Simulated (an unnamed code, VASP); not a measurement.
# One calculation of Rh, two programs

```
Rh
1.0
     0.00000    1.91505    1.91505
     1.91505    0.00000    1.91505
     1.91505    1.91505    0.00000
Rh
1
Direct
  0.00000 0.00000 0.00000
```

Alike in both runs: task relaxation of cell and atoms; functional PBE; k mesh 18 × 18 × 18; occupations fermi-dirac, width 0.15 eV; no spin polarisation.

```csv
,VASP,unnamed code
version,VASP 6.6.1,unnamed code
potentials or method,"VASP PAW PBE potentials, release 64 (Rh_pv)","scalar-relativistic, plane waves, PAW"
plane-wave cutoff (eV),600,420
valence electrons in the cell,15,17
```

The unnamed code gave:

* gap on the k mesh at the Fermi level, each at its own relaxed structure (eV): none
* relaxed volume (Å³/atom): 14.10
* relaxed length of the cell vector where the two differ most in proportion (Å): 2.712

Question: Estimate VASP's values.

Answer: gap on the k mesh at the Fermi level, each at its own relaxed structure (eV): none; relaxed volume (Å³/atom): 14.10; relaxed length of the cell vector where the two differ most in proportion (Å): 2.711.

A gap of «none» marks a metal or a gap that the smearing closes. VASP's potentials hold 15 valence electrons a cell and the unnamed code's 17, so a difference there can come from the potentials and not from the codes.

Cost of the runs:

- unnamed code: 1.9 s of wall time on 4 threads of an AMD EPYC 9R45 (Zen 5), started by `dft run input.yaml --threads 4 --pin off --max-ram 10240MiB --backend cpu --events-out ev --progress --plain --runs-dir out`.

Each run was timed once on a host shared with other jobs, which can slow it. The unnamed code's time covers its whole relaxation, of 6 steps. The unnamed code was a development build.
